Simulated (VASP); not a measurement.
# La (Im-3m) in VASP: further runs

La is run at these levels: PBE; tasks: single point, relaxation of cell and atoms.

All numbers are computed with VASP 6.6.1; they aren't measurements. Logs are shortened: lines on timing, memory, paths and dates and some standing lists are left out, and cuts for length are marked.

**1. The cell of the first run**

Symmetry: Im-3m, No. 229, cubic system. The conventional cell has a = 4.229 Å, b = 4.229 Å, c = 4.229 Å, α = 90.00°, β = 90.00°, γ = 90.00°. La (site symmetry m-3m) has 14 La at 3.66 to 4.23 Å within 4.8 Å.

This isn't the form of La at room conditions, which is double hcp.

**2. Single point, PBE**

Input file INCAR:

```
ALGO = Normal ; EDIFF = 1E-7
ENCUT = 520 ; GGA = PE
ISIF = 2 ; ISMEAR = -1
LASPH = True ; LCHARG = True
LELF = True ; LREAL = False
LVHAR = True ; LWAVE = False
NBANDS = 12 ; NELM = 100
PREC = Accurate ; SIGMA = 0.08
```

Input file KPOINTS:

```
k-points
0
Gamma
  13 13 13
```

Input file POSCAR:

```
La
1.0
   -2.1144866557      2.1144866557      2.1144866557
    2.1144866557     -2.1144866557      2.1144866557
    2.1144866557      2.1144866557     -2.1144866557
La
1
Direct
    0.0000000000      0.0000000000      0.0000000000
```

Potentials or basis: VASP PAW PBE potentials, release 64 (La).

Run with:

```bash
$ cat potpaw_PBE.64/La/POTCAR > POTCAR
$ mpirun -np 1 vasp_std > vasp.out
```

OUTCAR:

```text
EDIFF = 1E-7
   ENCUT = 520
   GGA = PE
   ISIF = 2
   ISMEAR = -1
   LASPH = True
   LREAL = False
   NELM = 100
   PREC = Accurate

 ion  position               nearest neighbor table
   1  0.000  0.000  0.000-

  LATTYP: Found a body centered cubic cell.
 ALAT       =     4.2289733114

  Lattice vectors:

 A1 = (  -2.1144866557,   2.1144866557,   2.1144866557)
 A2 = (   2.1144866557,  -2.1144866557,   2.1144866557)
 A3 = (   2.1144866557,   2.1144866557,  -2.1144866557)

Analysis of symmetry for initial positions (statically):
=====================================================================
 Subroutine PRICEL returns:
 Original cell was already a primitive cell.

 Routine SETGRP: Setting up the symmetry group for a
 body centered cubic supercell.

 Subroutine GETGRP returns: Found 48 space group operations
 (whereof 48 operations were pure point group operations)
 out of a pool of 48 trial point group operations.

The static configuration has the point symmetry O_h .

Analysis of symmetry for dynamics (positions and initial velocities):
=====================================================================
 Subroutine PRICEL returns:
 Original cell was already a primitive cell.

 Routine SETGRP: Setting up the symmetry group for a
 body centered cubic supercell.

 Subroutine GETGRP returns: Found 48 space group operations
 (whereof 48 operations were pure point group operations)
 out of a pool of 48 trial point group operations.

The dynamic configuration has the point symmetry O_h .

 Subroutine INISYM returns: Found 48 space group operations
 (whereof 48 operations are pure point group operations),
 and found     1 'primitive' translations

----------------------------------------------------------------------------------------

                                     Primitive cell

  volume of cell :      37.8159

  direct lattice vectors                    reciprocal lattice vectors
    -2.114486656  2.114486656  2.114486656     0.000000000  0.236464013  0.236464013
     2.114486656 -2.114486656  2.114486656     0.236464013  0.000000000  0.236464013
     2.114486656  2.114486656 -2.114486656     0.236464013  0.236464013  0.000000000

  length of vectors
     3.662398320  3.662398320  3.662398320     0.334410614  0.334410614  0.334410614

  position of ions in fractional coordinates (direct lattice)
     0.000000000  0.000000000  0.000000000

  ion indices of the primitive-cell ions
   primitive index   ion index
                 1           1

----------------------------------------------------------------------------------------

 KPOINTS: k-points

Automatic generation of k-mesh.
 Grid dimensions read from file:
 generate k-points for:   13   13   13

 Generating k-lattice:

  Cartesian coordinates                     Fractional coordinates (reciprocal lattice)
     0.000000000  0.018189539  0.018189539     0.076923077  0.000000000  0.000000000
     0.018189539  0.000000000  0.018189539     0.000000000  0.076923077  0.000000000
     0.018189539  0.018189539  0.000000000     0.000000000  0.000000000  0.076923077

  Length of vectors
     0.025723893  0.025723893  0.025723893

  Shift w.r.t. Gamma in fractional coordinates (k-lattice)
     0.000000000  0.000000000  0.000000000

 Subroutine IBZKPT returns following result:
 ===========================================

 Found     84 irreducible k-points:

 Following reciprocal coordinates:
            Coordinates               Weight
  0.000000  0.000000  0.000000      1.000000
  0.076923  0.000000  0.000000     12.000000
  0.153846  0.000000  0.000000     12.000000
  0.230769  0.000000  0.000000     12.000000
  0.307692  0.000000  0.000000     12.000000
  0.384615  0.000000  0.000000     12.000000
[... 16 lines left out ...]
  0.153846  0.076923  0.076923     24.000000
  0.230769  0.076923  0.076923     24.000000
 [... further k-points ...]
   k-points           NKPTS =     84   k-points in BZ     NKDIM =     84   number of bands    NBANDS=     12
   number of dos      NEDOS =    301   number of ions     NIONS =      1
   total plane-waves  NPLWV =  21952
   dimension x,y,z NGX =    28 NGY =   28 NGZ =   28
   dimension x,y,z NGXF=    56 NGYF=   56 NGZF=   56
   ions per type =               1
   NGX,Y,Z   is equivalent  to a cutoff of  12.71, 12.71, 12.71 a.u.
   NGXF,Y,Z  is equivalent  to a cutoff of  25.42, 25.42, 25.42 a.u.
 SYSTEM =  unknown system
   PREC   = accura    normal or accurate (medium, high low for compatibility)
   ISTART =      0    job   : 0-new  1-cont  2-samecut
   ICHARG =      2    charge: 1-file 2-atom 10-const
   ISPIN  =      1    spin polarized calculation?
   LNONCOLLINEAR =      F non collinear calculations
   LSORBIT =      F    spin-orbit coupling
   LASPH  =      T    aspherical Exc in radial PAW
   ENCUT  =  520.0 eV  38.22 Ry    6.18 a.u.   6.81  6.81  6.81*2*pi/ulx,y,z
   NELM   =    100;   NELMIN=  2; NELMDL= -5     # of ELM steps
   EDIFF  = 0.1E-06   stopping-criterion for ELM
   LREAL  =      F    real-space projection
   EDIFFG = 0.1E-05   stopping-criterion for IOM
   NSW    =      0    number of steps for IOM
   IBRION =     -1    ionic relax: 0-MD 1-quasi-New 2-CG
   NFREE  =      0    steps in history (QN), initial steepest desc. (CG)
   ISIF   =      2    stress and relaxation
   ISYM   =      2    0-nonsym 1-usesym 2-fastsym
   POTIM  = 0.5000    time-step for ionic-motion
   TEBEG  =    0.0;   TEEND  =   0.0 temperature during run
   PSTRESS=    0.0 pullay stress
   NELECT =      11.0000    total number of electrons
   NUPDOWN=      -1.0000    fix difference up-down
   EMIN   =  10.00;   EMAX   =-10.00  energy-range for DOS
   EFERMI =   0.00;   METHOD = LEGACY
   ISMEAR =    -1;   SIGMA  =   0.08  broadening in eV -4-tet -1-fermi 0-gaus
   EFERMI_NEDOS =   21; number of points for ismear=-14 and -15
   IALGO  =     38    algorithm
   IMIX   =      4    mixing-type and parameters
     AMIX     =   0.40;   BMIX     =  1.00
     AMIX_MAG =   1.60;   BMIX_MAG =  1.00
  volume/ion in A,a.u.               =      37.82       255.19
  Fermi-wavevector in a.u.,A,eV,Ry     =   1.084711  2.049807 16.008592  1.176598
  Thomas-Fermi vector in A             =   2.220808
   LORBIT       =      0    0 simple, 1 ext, 2 COOP (PROOUT), +10 PAW based schemes
   GGA     = PE    functional components
   LHFCALC =     F    Hartree Fock is set to
   AEXX    =    0.0000 exact exchange contribution
   IVDW    =     0    specifies the selected vdW correction
   LEPSILON=     F    determine dielectric tensor
   LRPA    =     F    only Hartree local field effects (RPA)
 non-spin polarized calculation
  energy-cutoff  :      520.00
  volume of cell :       37.82
 maximum number of plane-waves:      1036
   NGX = 13   NGY = 13   NGZ = 13

 number of electron      11.0000000 magnetization

 Free energy of the ion-electron system (eV)
  ---------------------------------------------------
  ext. energy  EPLUGINS =         0.00000000
  ---------------------------------------------------
  free energy    TOTEN  =        -4.78936918 eV

  energy without entropy =       -4.73147215  energy(sigma->0) =       -4.76042066

 E-fermi :   7.6974     XC(G=0):  -9.4882

 val. band max:        7.6888300900   @ k =   0.3077   0.2308   0.0000
 cond. band min:       7.7195465474   @ k =  -0.3846   0.4615   0.1538
 fundamental gap:      0.0307164574
 Fermi energy:         7.6974335528

 k-point     1 :       0.0000    0.0000    0.0000
  band No.  band energies     occupation
      1     -25.2207      2.00000
      2      -8.2404      2.00000
      3      -8.2404      2.00000
      4      -8.2404      2.00000
      5       4.5022      2.00000
      6       9.1622      0.00000
      7       9.1622      0.00000
      8       9.1622      0.00000
      9       9.1865      0.00000
     10       9.1865      0.00000
     11       9.1865      0.00000
     12       9.8985      0.00000

 k-point     2 :       0.0769    0.0000    0.0000
  band No.  band energies     occupation
      1     -25.2100      2.00000
      2      -8.3251      2.00000
      3      -8.2652      2.00000
      4      -8.2414      2.00000
      5       4.6847      2.00000
      6       8.8655      0.00000
      7       8.8655      0.00000
      8       9.1798      0.00000
      9       9.2272      0.00000
     10       9.4055      0.00000
     11       9.4099      0.00000
     12       9.8890      0.00000

 k-point     3 :       0.1538    0.0000    0.0000
  band No.  band energies     occupation
      1     -25.1798      2.00000
      2      -8.5518      2.00000
      3      -8.3327      2.00000
      4      -8.2442      2.00000
      5       5.1703      2.00000
      6       8.5128      0.00007
      7       8.5134      0.00007
      8       9.1655      0.00000
      9       9.3459      0.00000
     10       9.5369      0.00000
     11       9.5699      0.00000
     12       9.8429      0.00000

 k-point     4 :       0.2308    0.0000    0.0000
  band No.  band energies     occupation
      1     -25.1367      2.00000
      2      -8.8544      2.00000
      3      -8.4258      2.00000
      4      -8.2482      2.00000
      5       5.7466      2.00000
      6       8.1639      0.00585
      7       8.2873      0.00125
      8       9.1569      0.00000
      9       9.4287      0.00000
     10       9.5767      0.00000
     11       9.6710      0.00000
     12       9.8195      0.00000

 k-point     5 :       0.3077    0.0000    0.0000
  band No.  band energies     occupation
      1     -25.0904      2.00000
      2      -9.1574      2.00000
      3      -8.5220      2.00000
      4      -8.2526      2.00000
      5       6.0475      2.00000
      6       7.8629      0.22442
      7       8.4981      0.00009
      8       9.1620      0.00000
      9       9.4758      0.00000
     10       9.5960      0.00000
     11       9.7316      0.00000
     12       9.8213      0.00000
[... 228 lines left out ...]
      1     -25.0037      2.00000
      2      -9.2474      2.00000
      3      -9.0503      2.00000
      4      -8.4079      2.00000
      5       6.9881      1.99972
      6       7.9104      0.13054
      7       8.3436      0.00062
      8       9.4188      0.00000
      9       9.4678      0.00000
     10       9.5884      0.00000
     11       9.7981      0.00000
     12       9.8341      0.00000

 k-point    22 :       0.0769    0.0769    0.0769
  band No.  band energies     occupation
      1     -25.1620      2.00000
      2      -8.6992      2.00000
      3      -8.3001      2.00000
      4      -8.3001      2.00000
      5       5.4654      2.00000
      6       8.2777      0.00141
      7       8.2777      0.00141
      8       9.2805      0.00000
      9       9.4629      0.00000
     10       9.5480      0.00000
     11       9.5480      0.00000
     12       9.9126      0.00000

 k-point    23 :       0.1538    0.0769    0.0769
  band No.  band energies     occupation
      1     -25.1229      2.00000
      2      -8.9485      2.00000
      3      -8.4025      2.00000
      4      -8.3105      2.00000
      5       6.0507      2.00000
      6       7.9877      0.05173
      7       8.0188      0.03539
      8       9.3053      0.00000
      9       9.5183      0.00000
     10       9.5769      0.00000
     11       9.6038      0.00000
     12       9.8932      0.00000

 k-point    24 :       0.2308    0.0769    0.0769
  band No.  band energies     occupation
      1     -25.0809      2.00000
      2      -9.1833      2.00000
      3      -8.5289      2.00000
      4      -8.3216      2.00000
      5       6.4151      2.00000
      6       7.7555      0.65229
      7       8.1750      0.00510
      8       9.3026      0.00000
      9       9.5305      0.00000
     10       9.6083      0.00000
     11       9.6664      0.00000
     12       9.8719      0.00000

 [... further k-points ...]

------------------------ aborting loop because EDIFF is reached ----------------------------------------

  FORCE on cell =-STRESS in cart. coord.  units (eV):
  Direction    XX          YY          ZZ          XY          YZ          ZX
  --------------------------------------------------------------------------------------
  -------------------------------------------------------------------------------------
  Total        0.0092295      0.0092295      0.0092295      0.0000000      0.0000000      0.0000000
  in kB        0.3910353      0.3910353      0.3910353      0.0000000      0.0000000      0.0000000
  external PRESSURE =       0.3910353 kB  Pullay stress =       0.0000000 kB

 VOLUME and BASIS-vectors are now :
 -----------------------------------------------------------------------------
  energy-cutoff  :      520.00
  volume of cell :       37.82
      direct lattice vectors                 reciprocal lattice vectors
    -2.114486656  2.114486656  2.114486656     0.000000000  0.236464013  0.236464013
     2.114486656 -2.114486656  2.114486656     0.236464013  0.000000000  0.236464013
     2.114486656  2.114486656 -2.114486656     0.236464013  0.236464013  0.000000000

 POSITION                                       TOTAL-FORCE (eV/Angst)
 -----------------------------------------------------------------------------------
      0.00000      0.00000      0.00000         0.000000      0.000000     -0.000000
 -----------------------------------------------------------------------------------
    total drift:                                0.000000      0.000000     -0.000000

  FREE ENERGIE OF THE ION-ELECTRON SYSTEM (eV)
  ---------------------------------------------------
  free  energy   TOTEN  =        -4.7893691782 eV

  energy  without entropy=       -4.7314721468  energy(sigma->0) =       -4.76042066
```

Run time: 1.7 min. Hardware: 1 thread of Oxide Virtual Turin-like, shared host; peak memory 0.16 GiB.

Results:

```yaml
Free_energy: -4.7894 eV
Pressure: 0.0 GPa
Band_gap_on_the_k_mesh: zero (an odd number of electrons rules out a gap without spin polarisation)
```

Caveat: spin-orbit coupling is left out, which moves the levels of the heavy elements.

**3. Relaxation of cell and atoms, PBE, target pressure 0.16 GPa, at which the enthalpy is minimised**

This run uses another cell than the first one, of 37.59 Å³/atom.

Input file INCAR:

```
  PREC = Accurate
  ENCUT = 600
  EDIFF = 1E-6
  ISMEAR = -1
  SIGMA = 0.08
  LREAL = False
  LASPH = True
  NELM = 80
  ALGO = Normal
  ISIF = 3
  LWAVE = False
  LCHARG = False
  GGA = PE
  IBRION = 2
  NSW = 60
  EDIFFG = -0.005
  PSTRESS = 1.6
```

Input file KPOINTS:

```
regular mesh
0
Gamma
  13 13 13
```

Input file POSCAR:

```
La
1.0
   -2.1102491962      2.1102491962      2.1102491962
    2.1102491962     -2.1102491962      2.1102491962
    2.1102491962      2.1102491962     -2.1102491962
La
1
Direct
    0.0000000000      0.0000000000      0.0000000000
```

Potentials or basis: VASP PAW PBE potentials, release 64 (La).

Run with:

```bash
$ cat potpaw_PBE.64/La/POTCAR > POTCAR
$ mpirun -np 1 vasp_std > vasp.out
```

OUTCAR:

```text
PREC = Accurate
   ENCUT = 600
   EDIFF = 1E-6
   ISMEAR = -1
   LREAL = False
   LASPH = True
   NELM = 80
   ISIF = 3
   GGA = PE
   IBRION = 2
   NSW = 60
   EDIFFG = -0.005
   PSTRESS = 1.6

 ion  position               nearest neighbor table
   1  0.000  0.000  0.000-

  LATTYP: Found a body centered cubic cell.
 ALAT       =     4.2204983924

  Lattice vectors:

 A1 = (  -2.1102491962,   2.1102491962,   2.1102491962)
[... 473 lines left out ...]
------------------------ aborting loop because EDIFF is reached ----------------------------------------

  FORCE on cell =-STRESS in cart. coord.  units (eV):
  Direction    XX          YY          ZZ          XY          YZ          ZX
  --------------------------------------------------------------------------------------
  -------------------------------------------------------------------------------------
  Total        0.0364624      0.0364624      0.0364624     -0.0000000     -0.0000000     -0.0000000
  in kB        1.5541581      1.5541581      1.5541581     -0.0000000     -0.0000000     -0.0000000
  external PRESSURE =      -0.0458419 kB  Pullay stress =       1.6000000 kB

 VOLUME and BASIS-vectors are now :
 -----------------------------------------------------------------------------
  energy-cutoff  :      600.00
  volume of cell :       37.59
      direct lattice vectors                 reciprocal lattice vectors
    -2.110249196  2.110249196  2.110249196     0.000000000  0.236938842  0.236938842
     2.110249196 -2.110249196  2.110249196     0.236938842  0.000000000  0.236938842
     2.110249196  2.110249196 -2.110249196     0.236938842  0.236938842  0.000000000

 POSITION                                       TOTAL-FORCE (eV/Angst)
 -----------------------------------------------------------------------------------
      0.00000      0.00000      0.00000        -0.000000     -0.000000      0.000000
 -----------------------------------------------------------------------------------
    total drift:                                0.000000     -0.000000      0.000000

  FREE ENERGIE OF THE ION-ELECTRON SYSTEM (eV)
  ---------------------------------------------------
  free  energy   TOTEN  =        -4.7899168036 eV

  energy  without entropy=       -4.7322976747  energy(sigma->0) =       -4.76110724

  enthalpy is  TOTEN    =        -4.7523788475 eV   P V=        0.0375379561

 reached required accuracy - stopping structural energy minimisation
```

OSZICAR:

```text
N       E                     dE             d eps       ncg     rms          rms(c)
DAV:   1     0.104975879642E+03    0.10498E+03   -0.42122E+03  1512   0.174E+03
DAV:   2     0.202653604597E+01   -0.10295E+03   -0.10206E+03  2320   0.208E+02
DAV:   3    -0.438301401587E+01   -0.64096E+01   -0.62580E+01  2161   0.837E+01
DAV:   4    -0.477826131947E+01   -0.39525E+00   -0.39121E+00  2736   0.200E+01
DAV:   5    -0.479478933151E+01   -0.16528E-01   -0.16467E-01  2502   0.381E+00    0.209E+00
DAV:   6    -0.478521169058E+01    0.95776E-02   -0.16740E-02  2846   0.154E+00    0.125E+00
DAV:   7    -0.478558796636E+01   -0.37628E-03   -0.44929E-02  1784   0.229E+00    0.214E-01
DAV:   8    -0.478649091393E+01   -0.90295E-03   -0.22781E-03  3024   0.512E-01    0.225E-01
DAV:   9    -0.478616822991E+01    0.32268E-03   -0.20277E-04  2958   0.180E-01    0.256E-01
DAV:  10    -0.476609034197E+01    0.20078E-01   -0.10969E-01  1674   0.372E+00    0.102E+00
DAV:  11    -0.478954994646E+01   -0.23460E-01   -0.19531E-01  1762   0.580E+00    0.529E-01
DAV:  12    -0.478988037754E+01   -0.33043E-03   -0.16679E-02  2902   0.121E+00    0.292E-02
DAV:  13    -0.478991451219E+01   -0.34135E-04   -0.33657E-04  2147   0.141E-01    0.157E-02
DAV:  14    -0.478991738293E+01   -0.28707E-05   -0.27242E-05  3018   0.698E-02    0.137E-02
DAV:  15    -0.478991680363E+01    0.57930E-06   -0.86146E-07  1904   0.101E-02
   1 F= -.47523788E+01 E0= -.47235693E+01  d E =-.475238E+01
```

It took 64 s on 1 thread of Oxide Virtual Turin-like, shared host; peak memory 0.17 GiB.

What came out:

```
Free energy             : -4.7899 eV
Pressure after relaxing : 0.2 GPa
Band gap on the k mesh  : zero (an odd number of electrons rules out a gap without spin polarisation)
```

Final structure:
```
CELL_PARAMETERS angstrom
-2.11025 2.11025 2.11025
2.11025 -2.11025 2.11025
2.11025 2.11025 -2.11025
ATOMIC_POSITIONS crystal
La 0.00000 0.00000 0.00000
```

Caveat: the cell is relaxed towards a set pressure, so the run minimises the enthalpy, not the energy; spin-orbit coupling is left out, which moves the levels of the heavy elements.

The gap in the log of VASP goes by the Fermi energy; the results here count the filled bands.